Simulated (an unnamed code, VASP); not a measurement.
**One calculation of Sn3P4, two programs**

```
Sn P
1.0
     5.45206    0.00000    0.00000
     0.00000    5.45206    0.00000
     0.00000    0.00000    5.45206
Sn P
3 4
Direct
  0.50000 0.00000 0.00000
  0.00000 0.50000 0.00000
  0.00000 0.00000 0.50000
  0.00000 0.50000 0.50000
  0.50000 0.00000 0.50000
  0.50000 0.50000 0.00000
  0.00000 0.00000 0.00000
```

Change from the starting cell: ordered vacancies on the cation sites of rock salt (Pm-3m, No. 221).

Alike in both runs: functional PBE; k mesh 4 × 4 × 4; occupations gaussian, width 0.1 eV; no spin polarisation.

The unnamed code relaxed the structure, and its values are those at the end. VASP's run is a single point on that final structure, the one shown.

|  | VASP | unnamed code |
| --- | --- | --- |
| version | VASP 6.6.1 | unnamed code |
| potentials or method | VASP PAW PBE potentials, release 64 (Sn_d, P) | scalar-relativistic, plane waves, PAW |
| plane-wave cutoff (eV) | 520 | 420 |
| valence electrons in the cell | 62 | 62 |

|  | VASP | unnamed code | unnamed code less VASP |
| --- | --- | --- | --- |
| gap on the k mesh at the Fermi level (eV) | none | none | - |
| pressure (GPa) | 0.0 | 0.0 | +0.05 |

A gap of «none» marks a metal or a gap that the smearing closes.

Cost of the runs:

|  | unnamed code | VASP |
| --- | --- | --- |
| wall time | 17 s | not given |
| run on | 1 thread | 1 core |
| processor | Arm Neoverse V2 | AMD EPYC 9R45 (Zen 5) |
| launch command | `dft run input.yaml --threads 1 --pin off --max-ram 2048MiB --backend cpu --events-out ev --progress --plain --runs-dir out` | `mpirun -np 1 vasp_std > vasp.out` |

Each run was timed once on a shared host, so it is rough. The unnamed code's time covers its whole relaxation, of 5 steps. The unnamed code was a development build. These times show the scale of the cost.
